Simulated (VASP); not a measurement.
# P (Cmce) in VASP: a series of runs

The runs below take P through relaxation of shape and atoms at fixed volume, single point, with PBE+D3(BJ).

Program: VASP 6.6.1. These are calculated values, not measurements. Logs are shortened: lines on timing, memory, paths and dates and some standing lists are left out, and cuts for length are marked.

### Step 1. The cell of the first run

It takes space group Cmce (No. 64, orthorhombic). Conventional cell: a = 3.356 Å, b = 10.295 Å, c = 4.206 Å, α = 90.00°, β = 90.00°, γ = 90.00°. P (site symmetry m) has 3 P at 2.25 to 2.27 Å within 3.0 Å.

### Step 2. Relaxation of shape and atoms at fixed volume, PBE+D3(BJ) (18.16 Å³/atom)

File INCAR:

```
PREC     = Accurate       # precision mode
ENCUT    = 600            # plane-wave cutoff, eV
EDIFF    = 1E-6           # SCF threshold, eV
ISMEAR   = 0              # smearing method
SIGMA    = 0.1            # smearing width, eV
LREAL    = F              # projectors in reciprocal space
LASPH    = T              # aspherical terms in the spheres
NELM     = 60             # most SCF steps
ALGO     = Normal         # electronic algorithm
ISIF     = 4              # what is computed and relaxed
LWAVE    = F              # write WAVECAR
LCHARG   = F              # write CHGCAR
GGA      = PE             # functional
IVDW     = 12             # dispersion correction
IBRION   = 2              # ionic algorithm
NSW      = 50             # ionic steps
EDIFFG   = -0.01          # ionic threshold
```

File KPOINTS:

```
Automatic mesh
0
Gamma
  14 14 10
```

File POSCAR:

```
P
1.0
    1.6778656068     -5.1477479404      0.0000000000
    1.6778656068      5.1477479404      0.0000000000
    0.0000000000      0.0000000000      4.2060756068
P
4
Direct
    0.8936276016      0.1063723984      0.0718894418
    0.6063723984      0.3936276016      0.5718894418
    0.1063723984      0.8936276016      0.9281105582
    0.3936276016      0.6063723984      0.4281105582
```

Potentials or basis: VASP PAW PBE potentials, release 64 (P).

Command:

```bash
$ cat potpaw_PBE.64/P/POTCAR > POTCAR
$ mpirun -np 1 vasp_std > vasp.out
```

OUTCAR:

```text
PREC = Accurate
   ENCUT = 600
   EDIFF = 1E-6
   ISMEAR = 0
   LREAL = F
   LASPH = T
   NELM = 60
   ISIF = 4
   GGA = PE
   IVDW = 12
   IBRION = 2
   NSW = 50
   EDIFFG = -0.01
 IVDW          = 12

 ion  position               nearest neighbor table
   1  0.894  0.106  0.072-   4 2.25   4 2.25   3 2.27
   2  0.606  0.394  0.572-   3 2.25   3 2.25   4 2.27
   3  0.106  0.894  0.928-   2 2.25   2 2.25   1 2.27
   4  0.394  0.606  0.428-   1 2.25   1 2.25   2 2.27

  LATTYP: Found a base centered orthorhombic cell.
 ALAT       =     3.3557312136
 B/A-ratio  =     3.0680335299
 C/A-ratio  =     1.2534006269

  Lattice vectors:

 A1 = (   1.6778656068,  -5.1477479404,   0.0000000000)
 A2 = (   1.6778656068,   5.1477479404,   0.0000000000)
 A3 = (   0.0000000000,   0.0000000000,   4.2060756068)

Analysis of symmetry for initial positions (statically):
=====================================================================
 Subroutine PRICEL returns:
 Original cell was already a primitive cell.

 Routine SETGRP: Setting up the symmetry group for a
 base centered orthorhombic supercell.

 Subroutine GETGRP returns: Found  8 space group operations
 (whereof  4 operations were pure point group operations)
 out of a pool of  8 trial point group operations.

The static configuration has the point symmetry C_2h.
 The point group associated with its full space group is D_2h.

Analysis of symmetry for dynamics (positions and initial velocities):
=====================================================================
 Subroutine PRICEL returns:
 Original cell was already a primitive cell.

 Routine SETGRP: Setting up the symmetry group for a
 base centered orthorhombic supercell.

 Subroutine GETGRP returns: Found  8 space group operations
 (whereof  4 operations were pure point group operations)
 out of a pool of  8 trial point group operations.

The dynamic configuration has the point symmetry C_2h.
 The point group associated with its full space group is D_2h.

 Subroutine INISYM returns: Found  8 space group operations
 (whereof  4 operations are pure point group operations),
 and found     1 'primitive' translations

----------------------------------------------------------------------------------------

                                     Primitive cell

  volume of cell :      72.6577

  direct lattice vectors                    reciprocal lattice vectors
     1.677865607 -5.147747940  0.000000000     0.297997645 -0.097129853  0.000000000
     1.677865607  5.147747940  0.000000000     0.297997645  0.097129853  0.000000000
     0.000000000  0.000000000  4.206075607     0.000000000  0.000000000  0.237751313

  length of vectors
     5.414290522  5.414290522  4.206075607     0.313427511  0.313427511  0.237751313

  position of ions in fractional coordinates (direct lattice)
     0.893627602  0.106372398  0.071889442
     0.606372398  0.393627602  0.571889442
     0.106372398  0.893627602  0.928110558
     0.393627602  0.606372398  0.428110558

  ion indices of the primitive-cell ions
   primitive index   ion index
                 1           1
                 2           2
                 3           3
                 4           4

----------------------------------------------------------------------------------------

 KPOINTS: Automatic mesh

Automatic generation of k-mesh.
 Grid dimensions read from file:
 generate k-points for:   14   14   10

 Generating k-lattice:

  Cartesian coordinates                     Fractional coordinates (reciprocal lattice)
     0.021285546 -0.006937847  0.000000000     0.071428571  0.000000000  0.000000000
     0.021285546  0.006937847  0.000000000     0.000000000  0.071428571  0.000000000
     0.000000000  0.000000000  0.023775131     0.000000000  0.000000000  0.100000000

  Length of vectors
     0.022387679  0.022387679  0.023775131

  Shift w.r.t. Gamma in fractional coordinates (k-lattice)
     0.000000000  0.000000000  0.000000000

 Subroutine IBZKPT returns following result:
 ===========================================

 Found    342 irreducible k-points:

 Following reciprocal coordinates:
            Coordinates               Weight
  0.000000  0.000000  0.000000      1.000000
  0.071429  0.000000  0.000000      4.000000
  0.142857  0.000000  0.000000      4.000000
  0.214286 -0.000000  0.000000      4.000000
  0.285714 -0.000000  0.000000      4.000000
  0.357143  0.000000  0.000000      4.000000
[... 16 lines left out ...]
  0.214286  0.142857  0.000000      4.000000
  0.285714  0.142857  0.000000      4.000000
 [... further k-points ...]
   k-points           NKPTS =    342   k-points in BZ     NKDIM =    342   number of bands    NBANDS=     14
   number of dos      NEDOS =    301   number of ions     NIONS =      4
   total plane-waves  NPLWV =  82944
   dimension x,y,z NGX =    48 NGY =   48 NGZ =   36
   dimension x,y,z NGXF=    96 NGYF=   96 NGZF=   72
   ions per type =               4
   NGX,Y,Z   is equivalent  to a cutoff of  14.74, 14.74, 14.23 a.u.
   NGXF,Y,Z  is equivalent  to a cutoff of  29.48, 29.48, 28.46 a.u.
 SYSTEM =  unknown system
   PREC   = accura    normal or accurate (medium, high low for compatibility)
   ISTART =      0    job   : 0-new  1-cont  2-samecut
   ICHARG =      2    charge: 1-file 2-atom 10-const
   ISPIN  =      1    spin polarized calculation?
   LNONCOLLINEAR =      F non collinear calculations
   LSORBIT =      F    spin-orbit coupling
   LASPH  =      T    aspherical Exc in radial PAW
   ENCUT  =  600.0 eV  44.10 Ry    6.64 a.u.  10.81 10.81  8.40*2*pi/ulx,y,z
   NELM   =     60;   NELMIN=  2; NELMDL= -5     # of ELM steps
   EDIFF  = 0.1E-05   stopping-criterion for ELM
   LREAL  =      F    real-space projection
   EDIFFG = -.1E-01   stopping-criterion for IOM
   NSW    =     50    number of steps for IOM
   IBRION =      2    ionic relax: 0-MD 1-quasi-New 2-CG
   NFREE  =      1    steps in history (QN), initial steepest desc. (CG)
   ISIF   =      4    stress and relaxation
   ISYM   =      2    0-nonsym 1-usesym 2-fastsym
   POTIM  = 0.5000    time-step for ionic-motion
   TEBEG  =    0.0;   TEEND  =   0.0 temperature during run
   PSTRESS=    0.0 pullay stress
   NELECT =      20.0000    total number of electrons
   NUPDOWN=      -1.0000    fix difference up-down
   EMIN   =  10.00;   EMAX   =-10.00  energy-range for DOS
   EFERMI =   0.00;   METHOD = LEGACY
   ISMEAR =     0;   SIGMA  =   0.10  broadening in eV -4-tet -1-fermi 0-gaus
   EFERMI_NEDOS =   21; number of points for ismear=-14 and -15
   IALGO  =     38    algorithm
   IMIX   =      4    mixing-type and parameters
     AMIX     =   0.40;   BMIX     =  1.00
     AMIX_MAG =   1.60;   BMIX_MAG =  1.00
  volume/ion in A,a.u.               =      18.16       122.58
  Fermi-wavevector in a.u.,A,eV,Ry     =   1.064938  2.012441 15.430271  1.134093
  Thomas-Fermi vector in A             =   2.200473
   LORBIT       =      0    0 simple, 1 ext, 2 COOP (PROOUT), +10 PAW based schemes
   GGA     = PE    functional components
   LHFCALC =     F    Hartree Fock is set to
   AEXX    =    0.0000 exact exchange contribution
   IVDW    =    12    specifies the selected vdW correction
   LEPSILON=     F    determine dielectric tensor
   LRPA    =     F    only Hartree local field effects (RPA)
 conjugate gradient relaxation of ions
 non-spin polarized calculation
 Gauss-broadening in eV      SIGMA  =   0.10
  energy-cutoff  :      600.00
  volume of cell :       72.66
 maximum number of plane-waves:      2454
 NGX is ok and might be reduce to    48

--------------------------------------- Ionic step        1  -------------------------------------------

 number of electron      19.9999999 magnetization

 Free energy of the ion-electron system (eV)
  ---------------------------------------------------
  ext. energy  EPLUGINS =         0.00000000
  ---------------------------------------------------
  free energy    TOTEN  =       -21.40329613 eV

  energy without entropy =      -21.40282525  energy(sigma->0) =      -21.40306069

------------------------ aborting loop because EDIFF is reached ----------------------------------------

 Edisp (eV)   -1.54494

 E8    (eV) :    -0.5854

  FORCE on cell =-STRESS in cart. coord.  units (eV):
  Direction    XX          YY          ZZ          XY          YZ          ZX
  --------------------------------------------------------------------------------------
  -------------------------------------------------------------------------------------
  Total      -1.43927    -1.20108    -1.12665     0.00000    -0.00000     0.00000
  in kB     -31.73749   -26.48512   -24.84379     0.00000    -0.00000     0.00000
  external pressure =      -27.69 kB  Pullay stress =        0.00 kB
[... 275 lines left out ...]
  energy  without entropy=      -22.9645317662  energy(sigma->0) =      -22.96478291

--------------------------------------- Ionic step        8  -------------------------------------------

 number of electron      20.0000002 magnetization

 Free energy of the ion-electron system (eV)
  ---------------------------------------------------
  ext. energy  EPLUGINS =         0.00000000
  ---------------------------------------------------
  free energy    TOTEN  =       -21.42173544 eV

  energy without entropy =      -21.42121826  energy(sigma->0) =      -21.42147685

 E-fermi :   7.1204     XC(G=0): -10.1011

 val. band max:        7.1141176487   @ k =   0.5000   0.1429   0.0000
 cond. band min:       7.1513547275   @ k =  -0.3571   0.3571   0.0000
 fundamental gap:      0.0372370788
 Fermi energy:         7.1204419142

 k-point     1 :       0.0000    0.0000    0.0000
  band No.  band energies     occupation
      1      -8.8568      2.00000
      2      -5.6518      2.00000
      3      -2.2022      2.00000
      4      -0.0796      2.00000
      5       2.0330      2.00000
      6       2.6561      2.00000
      7       3.0300      2.00000
      8       4.2003      2.00000
      9       4.4828      2.00000
     10       5.7284      2.00000
     11       7.9854      0.00000
     12       8.2855      0.00000
     13       9.0086      0.00000
     14      10.3837      0.00000
[... 375 lines left out ...]
 k-point    24 :       0.2857    0.1429    0.0000
  band No.  band energies     occupation
      1      -6.7029      2.00000
      2      -4.9657      2.00000
      3      -3.4731      2.00000
      4      -2.4125      2.00000
      5       1.5680      2.00000
      6       1.8198      2.00000
      7       3.5743      2.00000
      8       4.1559      2.00000
      9       4.1877      2.00000
     10       5.1025      2.00000
     11       7.7904      0.00000
     12       7.9051      0.00000
     13       7.9986      0.00000
     14       8.8290      0.00000

 [... further k-points ...]

------------------------ aborting loop because EDIFF is reached ----------------------------------------

 Edisp (eV)   -1.54337

 E8    (eV) :    -0.5846

  FORCE on cell =-STRESS in cart. coord.  units (eV):
  Direction    XX          YY          ZZ          XY          YZ          ZX
  --------------------------------------------------------------------------------------
  -------------------------------------------------------------------------------------
  Total      -0.32341    -0.36789    -0.29475     0.00000     0.00000     0.00000
  in kB      -7.13142    -8.11245    -6.49945     0.00000     0.00000     0.00000
  external pressure =       -7.25 kB  Pullay stress =        0.00 kB
[... 19 lines left out ...]
  FREE ENERGIE OF THE ION-ELECTRON SYSTEM (eV)
  ---------------------------------------------------
  free  energy   TOTEN  =       -22.9651036627 eV

  energy  without entropy=      -22.9645864834  energy(sigma->0) =      -22.96484507

 reached required accuracy - stopping structural energy minimisation
```

Wall time 53 min (1 thread of Intel Xeon 8259CL, shared host); peak memory 0.49 GiB.

Results:

| Item | Value |
| --- | --- |
| Free energy | -22.9651 eV |
| Energy gained by relaxing | 4.2 meV/atom |
| Ionic steps | 8 |
| Pressure after relaxing | -0.7 GPa |
| Largest force after relaxing | 0.005 eV/Å |
| Band gap on the k mesh | zero (bands 10 and 11 overlap by 0.17 eV) |
| Dispersion energy per atom | -0.386 eV |

Forces on the atoms (eV/Å):
```
P    0.000  0.003  0.005
P    0.000 -0.003  0.005
P    0.000 -0.003 -0.005
P    0.000  0.003 -0.005
```

The path:
```tsv
step	energy change (eV)	largest force (eV/Å)	pressure (GPa)	volume (Å³)
1	0.0000	0.2976	-2.77	72.66
2	-0.0121	0.0988	-1.72	72.66
3	-0.0140	0.0570	-1.13	72.66
4	-0.0165	0.0114	-0.86	72.66
5	-0.0168	0.0327	-0.76	72.66
6	-0.0168	0.0355	-0.75	72.66
7	-0.0168	0.0175	-0.70	72.66
8	-0.0169	0.0055	-0.72	72.66
```

Final structure:
```xyz
4
Lattice="1.6576 -5.1682 0.0000 1.6576 5.1682 0.0000 0.0000 0.0000 4.2407" Properties=species:S:1:pos:R:3 pbc="T T T"
P     1.6576   -4.0895    0.3189
P     1.6576   -1.0786    2.4392
P     1.6576    4.0895    3.9219
P     1.6576    1.0786    1.8015
```

Levels at points of the mesh, in eV from the Fermi level:
```tsv
k point	band 7	band 8	band 9	band 10	band 11	band 12	band 13	band 14
(0.00, 0.00, 0.00)	-4.09	-2.92	-2.64	-1.39	0.86	1.17	1.89	3.26
(0.50, 0.00, 0.00)	-3.30	-3.30	-2.71	-2.71	0.83	0.83	1.03	1.03
(0.50, 0.50, 0.00)	-4.32	-2.24	-1.81	-0.31	0.39	0.62	2.37	3.02
(0.00, 0.00, 0.50)	-3.14	-3.14	-1.06	-1.06	1.45	1.45	2.35	2.35
(0.50, 0.00, 0.50)	-5.74	-5.74	-2.10	-2.10	1.60	1.60	4.41	4.41
(0.50, 0.50, 0.50)	-2.55	-2.55	-1.41	-1.41	1.33	1.33	2.62	2.62
```

### Step 3. Single point, PBE+D3(BJ) (18.16 Å³/atom)

File INCAR:

```
SYSTEM = P
  PREC = Accurate
  ENCUT = 520
  EDIFF = 1E-6
  ISMEAR = 0
  SIGMA = 0.1
  LREAL = .FALSE.
  LASPH = .TRUE.
  NELM = 100
  ALGO = Normal
  ISIF = 2
  LWAVE = .FALSE.
  LCHARG = .FALSE.
  GGA = PE
  IVDW = 12
  NBANDS = 18
```

File KPOINTS:

```
Automatic mesh
0
G
  14 14 10
  0 0 0
```

File POSCAR:

```
P
1.0
    1.6597690143     -5.1605421493      0.0000000000
    1.6597690143      5.1605421493      0.0000000000
    0.0000000000      0.0000000000      4.2413932392
P
4
Direct
    0.8952090569      0.1047909431      0.0747884402
    0.6047909431      0.3952090569      0.5747884402
    0.1047909431      0.8952090569      0.9252115598
    0.3952090569      0.6047909431      0.4252115598
```

Potentials or basis: VASP PAW PBE potentials, release 64 (P).

Command:

```bash
$ cat potpaw_PBE.64/P/POTCAR > POTCAR
$ mpirun -np 1 vasp_std > vasp.out
```

Wall time 5.7 min (1 thread of AMD EPYC 7R13 (Zen 3), shared host); peak memory 0.41 GiB.

It converged, with:

- Free energy: -22.9642 eV
- Pressure: -1.1 GPa
- Largest force: 0.059 eV/Å
- Band gap on the k mesh: zero (bands 10 and 11 overlap by 0.18 eV)
- Dispersion energy per atom: -0.386 eV

Forces on the atoms (eV/Å):
```
P    0.000 -0.043  0.040
P    0.000  0.043  0.040
P    0.000  0.043 -0.040
P    0.000 -0.043 -0.040
```

Levels at points of the mesh, in eV from the Fermi level:
| k point | band 6 | band 7 | band 8 | band 9 | band 10 | band 11 | band 12 | band 13 | band 14 | band 15 |
| --- | --- | --- | --- | --- | --- | --- | --- | --- | --- | --- |
| (0.00, 0.00, 0.00) | -4.47 | -4.06 | -2.91 | -2.63 | -1.40 | 0.88 | 1.19 | 1.89 | 3.27 | 5.36 |
| (0.50, 0.00, 0.00) | -5.12 | -3.28 | -3.28 | -2.70 | -2.70 | 0.82 | 0.82 | 1.03 | 1.03 | 3.29 |
| (0.50, 0.50, 0.00) | -5.39 | -4.30 | -2.21 | -1.80 | -0.31 | 0.39 | 0.64 | 2.38 | 3.02 | 5.65 |
| (0.00, 0.00, 0.50) | -5.04 | -3.12 | -3.12 | -1.03 | -1.03 | 1.44 | 1.44 | 2.33 | 2.33 | 5.11 |
| (0.50, 0.00, 0.50) | -5.80 | -5.72 | -5.72 | -2.09 | -2.09 | 1.60 | 1.60 | 4.42 | 4.42 | 5.97 |
| (0.50, 0.50, 0.50) | -3.19 | -2.52 | -2.52 | -1.40 | -1.40 | 1.33 | 1.33 | 2.61 | 2.61 | 2.83 |

The gap in the log of VASP goes by the Fermi energy; the results here count the filled bands.